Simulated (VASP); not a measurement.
# I (Cmce) in VASP: relaxation of volume and atoms at fixed shape with r2SCAN

Aim: the relaxation of volume and atoms at fixed shape of I with r2SCAN.

All numbers are computed with VASP 6.6.1; they aren't measurements. Logs are shortened: lines on timing, memory, paths and dates and some standing lists are left out, and cuts for length are marked.

## Step 1: The cell of the first run

The structure is orthorhombic, space group Cmce (No. 64). The conventional cell has a = 7.270 Å, b = 4.790 Å, c = 9.793 Å, α = 90.00°, β = 90.00°, γ = 90.00°. I (site symmetry m) has 3 I at 2.68 to 3.56 Å within 3.6 Å.

## Step 2: Relaxation of volume and atoms at fixed shape, r2SCAN

Input file POSCAR:

```
I
1.0
    3.6350350000     -2.3950200000      0.0000000000
    3.6350350000      2.3950200000      0.0000000000
    0.0000000000      0.0000000000      9.7934400000
I
4
Direct
    0.8507000000      0.1493000000      0.8844000000
    0.3507000000      0.6493000000      0.6156000000
    0.1493000000      0.8507000000      0.1156000000
    0.6493000000      0.3507000000      0.3844000000
```

Input file INCAR.step1:

```
PREC = Accurate
ENCUT = 600
ISMEAR = 0
SIGMA = 0.05
LREAL = F
LASPH = T
NELM = 80
GGA = PE
ALGO = Normal
EDIFF = 1E-4
LWAVE = T
LCHARG = F
```

Input file INCAR.step2:

```
PREC = Accurate
ENCUT = 600
EDIFF = 1E-6
ISMEAR = 0
SIGMA = 0.05
LREAL = F
LASPH = T
NELM = 80
ALGO = Normal
ISIF = 8
LWAVE = F
LCHARG = F
METAGGA = R2SCAN
LMIXTAU = T
IBRION = 2
NSW = 80
EDIFFG = -0.03
ISTART = 1
```

Input file KPOINTS:

```
Automatic mesh
0
Gamma
  5 5 2
```

Potentials or basis: VASP PAW PBE potentials, release 64 (I).

Started as:

```console
cat potpaw_PBE.64/I/POTCAR > POTCAR
cp INCAR.step1 INCAR
mpirun -np 1 vasp_std > vasp.out
cp INCAR.step2 INCAR
mpirun -np 1 vasp_std > vasp.out
```

OUTCAR:

```text
PREC = Accurate
   ENCUT = 600
   EDIFF = 1E-6
   ISMEAR = 0
   LREAL = F
   LASPH = T
   NELM = 80
   ISIF = 8
   METAGGA = R2SCAN
   IBRION = 2
   NSW = 80
   EDIFFG = -0.03
   ISTART = 1

 ion  position               nearest neighbor table
   1  0.851  0.149  0.884-   3 2.68   2 3.56   2 3.56
   2  0.351  0.649  0.616-   4 2.68   1 3.56   1 3.56
   3  0.149  0.851  0.116-   1 2.68   4 3.56   4 3.56
   4  0.649  0.351  0.384-   2 2.68   3 3.56   3 3.56

  LATTYP: Found a base centered orthorhombic cell.
 ALAT       =     4.7900400000
 B/A-ratio  =     1.5177472422
 C/A-ratio  =     2.0445424255

  Lattice vectors:

 A1 = (  -3.6350350000,  -2.3950200000,   0.0000000000)
 A2 = (   3.6350350000,  -2.3950200000,   0.0000000000)
 A3 = (   0.0000000000,   0.0000000000,   9.7934400000)

Analysis of symmetry for initial positions (statically):
=====================================================================
 Subroutine PRICEL returns:
 Original cell was already a primitive cell.

 Routine SETGRP: Setting up the symmetry group for a
 base centered orthorhombic supercell.

 Subroutine GETGRP returns: Found  8 space group operations
 (whereof  4 operations were pure point group operations)
 out of a pool of  8 trial point group operations.

The static configuration has the point symmetry C_2h.
 The point group associated with its full space group is D_2h.

Analysis of symmetry for dynamics (positions and initial velocities):
=====================================================================
 Subroutine PRICEL returns:
 Original cell was already a primitive cell.

 Routine SETGRP: Setting up the symmetry group for a
 base centered orthorhombic supercell.

 Subroutine GETGRP returns: Found  8 space group operations
 (whereof  4 operations were pure point group operations)
 out of a pool of  8 trial point group operations.

The dynamic configuration has the point symmetry C_2h.
 The point group associated with its full space group is D_2h.

 Subroutine INISYM returns: Found  8 space group operations
 (whereof  4 operations are pure point group operations),
 and found     1 'primitive' translations

----------------------------------------------------------------------------------------

                                     Primitive cell

  volume of cell :     170.5230

  direct lattice vectors                    reciprocal lattice vectors
     3.635035000 -2.395020000  0.000000000     0.137550257 -0.208766524  0.000000000
     3.635035000  2.395020000  0.000000000     0.137550257  0.208766524  0.000000000
     0.000000000  0.000000000  9.793440000     0.000000000  0.000000000  0.102109167

  length of vectors
     4.353113857  4.353113857  9.793440000     0.250007070  0.250007070  0.102109167

  position of ions in fractional coordinates (direct lattice)
     0.850700000  0.149300000  0.884400000
     0.350700000  0.649300000  0.615600000
     0.149300000  0.850700000  0.115600000
     0.649300000  0.350700000  0.384400000

  ion indices of the primitive-cell ions
   primitive index   ion index
                 1           1
                 2           2
                 3           3
                 4           4

----------------------------------------------------------------------------------------

 KPOINTS: Automatic mesh

Automatic generation of k-mesh.
 Grid dimensions read from file:
 generate k-points for:    5    5    2

 Generating k-lattice:

  Cartesian coordinates                     Fractional coordinates (reciprocal lattice)
     0.027510051 -0.041753305  0.000000000     0.200000000  0.000000000  0.000000000
     0.027510051  0.041753305  0.000000000     0.000000000  0.200000000  0.000000000
     0.000000000  0.000000000  0.051054583     0.000000000  0.000000000  0.500000000

  Length of vectors
     0.050001414  0.050001414  0.051054583

  Shift w.r.t. Gamma in fractional coordinates (k-lattice)
     0.000000000  0.000000000  0.000000000

 Subroutine IBZKPT returns following result:
 ===========================================

 Found     18 irreducible k-points:

 Following reciprocal coordinates:
            Coordinates               Weight
  0.000000  0.000000  0.000000      1.000000
  0.200000 -0.000000  0.000000      4.000000
  0.400000 -0.000000  0.000000      4.000000
  0.200000  0.200000  0.000000      2.000000
  0.400000  0.200000  0.000000      4.000000
 -0.400000  0.200000  0.000000      4.000000
[... 10 lines left out ...]
  0.400000  0.400000  0.500000      2.000000
 -0.400000  0.400000  0.500000      2.000000
   k-points           NKPTS =     18   k-points in BZ     NKDIM =     18   number of bands    NBANDS=     18
   number of dos      NEDOS =    301   number of ions     NIONS =      4
   total plane-waves  NPLWV = 103680
   dimension x,y,z NGX =    36 NGY =   36 NGZ =   80
   dimension x,y,z NGXF=    72 NGYF=   72 NGZF=  160
   ions per type =               4
   NGX,Y,Z   is equivalent  to a cutoff of  13.75, 13.75, 13.58 a.u.
   NGXF,Y,Z  is equivalent  to a cutoff of  27.50, 27.50, 27.16 a.u.
 SYSTEM =  unknown system
   PREC   = accura    normal or accurate (medium, high low for compatibility)
   ISTART =      1    job   : 0-new  1-cont  2-samecut
   ICHARG =      0    charge: 1-file 2-atom 10-const
   ISPIN  =      1    spin polarized calculation?
   LNONCOLLINEAR =      F non collinear calculations
   LSORBIT =      F    spin-orbit coupling
   LASPH  =      T    aspherical Exc in radial PAW
   ENCUT  =  600.0 eV  44.10 Ry    6.64 a.u.   8.69  8.69 19.56*2*pi/ulx,y,z
   NELM   =     80;   NELMIN=  2; NELMDL=  0     # of ELM steps
   EDIFF  = 0.1E-05   stopping-criterion for ELM
   LREAL  =      F    real-space projection
   EDIFFG = -.3E-01   stopping-criterion for IOM
   NSW    =     80    number of steps for IOM
   IBRION =      2    ionic relax: 0-MD 1-quasi-New 2-CG
   NFREE  =      1    steps in history (QN), initial steepest desc. (CG)
   ISIF   =      8    stress and relaxation
   ISYM   =      2    0-nonsym 1-usesym 2-fastsym
   POTIM  = 0.5000    time-step for ionic-motion
   TEBEG  =    0.0;   TEEND  =   0.0 temperature during run
   PSTRESS=    0.0 pullay stress
   NELECT =      28.0000    total number of electrons
   NUPDOWN=      -1.0000    fix difference up-down
   EMIN   =  10.00;   EMAX   =-10.00  energy-range for DOS
   EFERMI =   0.00;   METHOD = LEGACY
   ISMEAR =     0;   SIGMA  =   0.05  broadening in eV -4-tet -1-fermi 0-gaus
   EFERMI_NEDOS =   21; number of points for ismear=-14 and -15
   IALGO  =     38    algorithm
   IMIX   =      4    mixing-type and parameters
     AMIX     =   0.40;   BMIX     =  1.00
     AMIX_MAG =   1.60;   BMIX_MAG =  1.00
  volume/ion in A,a.u.               =      42.63       287.69
  Fermi-wavevector in a.u.,A,eV,Ry     =   0.896465  1.694073 10.934307  0.803649
  Thomas-Fermi vector in A             =   2.018926
   LORBIT       =      0    0 simple, 1 ext, 2 COOP (PROOUT), +10 PAW based schemes
   METAGGA = R2SCAN    functional components
   LHFCALC =     F    Hartree Fock is set to
   AEXX    =    0.0000 exact exchange contribution
   IVDW    =     0    specifies the selected vdW correction
   LEPSILON=     F    determine dielectric tensor
   LRPA    =     F    only Hartree local field effects (RPA)
 conjugate gradient relaxation of ions
 non-spin polarized calculation
 Gauss-broadening in eV      SIGMA  =   0.05
  energy-cutoff  :      600.00
  volume of cell :      170.52
 maximum number of plane-waves:      5729
   NGX = 17   NGY = 17   NGZ = 39

--------------------------------------- Ionic step        1  -------------------------------------------

 number of electron      28.0000000 magnetization

 Free energy of the ion-electron system (eV)
  ---------------------------------------------------
  ext. energy  EPLUGINS =         0.00000000
  ---------------------------------------------------
  free energy    TOTEN  =       -98.15207095 eV

  energy without entropy =      -98.15207095  energy(sigma->0) =      -98.15207095

------------------------ aborting loop because EDIFF is reached ----------------------------------------

  FORCE on cell =-STRESS in cart. coord.  units (eV):
  Direction    XX          YY          ZZ          XY          YZ          ZX
  --------------------------------------------------------------------------------------
  -------------------------------------------------------------------------------------
  Total        0.6583894      0.9540067      2.1798679      0.0000000      0.0000000      0.0000000
  in kB        6.1860071      8.9635289     20.4813109      0.0000000      0.0000000      0.0000000
  external PRESSURE =      11.8769490 kB  Pullay stress =       0.0000000 kB

 VOLUME and BASIS-vectors are now :
 -----------------------------------------------------------------------------
  energy-cutoff  :      600.00
  volume of cell :      170.52
      direct lattice vectors                 reciprocal lattice vectors
     3.635035000 -2.395020000  0.000000000     0.137550257 -0.208766524  0.000000000
     3.635035000  2.395020000  0.000000000     0.137550257  0.208766524  0.000000000
     0.000000000  0.000000000  9.793440000     0.000000000  0.000000000  0.102109167
[... 153 lines left out ...]
 POSITION                                       TOTAL-FORCE (eV/Angst)
 -----------------------------------------------------------------------------------
      3.64896     -1.67622      8.66223         0.000000      0.005789     -0.031906
      3.64896      0.72798      6.08419         0.000000      0.005789      0.031906
      3.64896      1.67622      1.16872         0.000000     -0.005789      0.031906
      3.64896     -0.72798      3.74676         0.000000     -0.005789     -0.031906
 -----------------------------------------------------------------------------------
    total drift:                                0.000000     -0.000000      0.000000

  FREE ENERGIE OF THE ION-ELECTRON SYSTEM (eV)
  ---------------------------------------------------
  free  energy   TOTEN  =       -98.2002191652 eV

  energy  without entropy=      -98.2002191652  energy(sigma->0) =      -98.20021917

--------------------------------------- Ionic step        6  -------------------------------------------

 number of electron      27.9999997 magnetization

 Free energy of the ion-electron system (eV)
  ---------------------------------------------------
  ext. energy  EPLUGINS =         0.00000000
  ---------------------------------------------------
  free energy    TOTEN  =       -98.20050342 eV

  energy without entropy =      -98.20050342  energy(sigma->0) =      -98.20050342

 E-fermi :   2.3491     XC(G=0):  -8.3855

 val. band max:        2.1019864455   @ k =   0.0000   0.0000   0.0000
 cond. band min:       3.4709143809   @ k =   0.4000   0.4000   0.0000
 fundamental gap:      1.3689279354
 Fermi energy:         2.3490657244

 k-point     1 :       0.0000    0.0000    0.0000
  band No.  band energies     occupation
      1     -11.6960      2.00000
      2     -11.1217      2.00000
      3      -9.8181      2.00000
      4      -8.7219      2.00000
      5      -2.3941      2.00000
      6      -0.9819      2.00000
[... 10 lines left out ...]
     17       7.8670      0.00000
     18       8.1306      0.00000
[... 377 lines left out ...]
 POSITION                                       TOTAL-FORCE (eV/Angst)
 -----------------------------------------------------------------------------------
      3.64218     -1.67301      8.64188         0.000000      0.009477     -0.015157
      3.64218      0.72672      6.07715         0.000000      0.009477      0.015157
      3.64218      1.67301      1.17081         0.000000     -0.009477      0.015157
      3.64218     -0.72672      3.73553         0.000000     -0.009477     -0.015157
 -----------------------------------------------------------------------------------
    total drift:                                0.000000     -0.000000     -0.000000

  FREE ENERGIE OF THE ION-ELECTRON SYSTEM (eV)
  ---------------------------------------------------
  free  energy   TOTEN  =       -98.2005034211 eV

  energy  without entropy=      -98.2005034211  energy(sigma->0) =      -98.20050342

 reached required accuracy - stopping structural energy minimisation
```

It took 6.5 min on 1 thread of Intel Xeon 6975P-C (Granite Rapids), shared host; peak memory 0.37 GiB.

What came out:

```
Free energy                           : -98.2005 eV
Relaxed volume                        : 42.88 Å³/atom
Relaxed cell                          : a = 4.362 Å, b = 4.362 Å, c = 9.813 Å, α = 90.00°, β = 90.00°, γ = 66.76°
Space group after relaxing (to 0.1 Å) : Cmce (No. 64)
Energy gained by relaxing             : 12.1 meV/atom
Ionic steps                           : 6
Pressure after relaxing               : 0.1 GPa
Largest force after relaxing          : 0.018 eV/Å
Band gap on the k mesh                : 1.37 eV (least direct gap 1.47 eV)
```

Forces on the atoms (eV/Å):
```
I    0.000  0.009 -0.015
I    0.000  0.009  0.015
I    0.000 -0.009  0.015
I    0.000 -0.009 -0.015
```

The path:
| step | energy change (eV) | largest force (eV/Å) | pressure (GPa) | volume (Å³) |
| --- | --- | --- | --- | --- |
| 1 | 0.0000 | 0.6266 | 1.19 | 170.52 |
| 2 | -0.0333 | 0.1583 | -0.74 | 178.44 |
| 3 | -0.0427 | 0.0854 | -0.17 | 175.77 |
| 4 | -0.0450 | 0.0697 | -0.13 | 174.79 |
| 5 | -0.0481 | 0.0324 | -0.01 | 172.49 |
| 6 | -0.0484 | 0.0179 | 0.05 | 171.53 |

Final structure:
```cif
data_structure
_symmetry_space_group_name_H-M 'P 1'
_symmetry_Int_Tables_number 1
_cell_length_a 4.3617
_cell_length_b 4.3617
_cell_length_c 9.8127
_cell_angle_alpha 90.000
_cell_angle_beta 90.000
_cell_angle_gamma 66.759
_cell_volume 171.53
loop_
_atom_site_label
_atom_site_type_symbol
_atom_site_fract_x
_atom_site_fract_y
_atom_site_fract_z
_atom_site_occupancy
I1 I 0.84858 0.15142 0.88068 1
I2 I 0.34858 0.65142 0.61932 1
I3 I 0.15142 0.84858 0.11932 1
I4 I 0.65142 0.34858 0.38068 1
```

Caveat: the PAW data sets were made with another functional, which shifts forces and pressure a little; spin-orbit coupling is left out, which moves the levels of the heavy elements. Zero-point motion and thermal expansion aren't in these numbers.
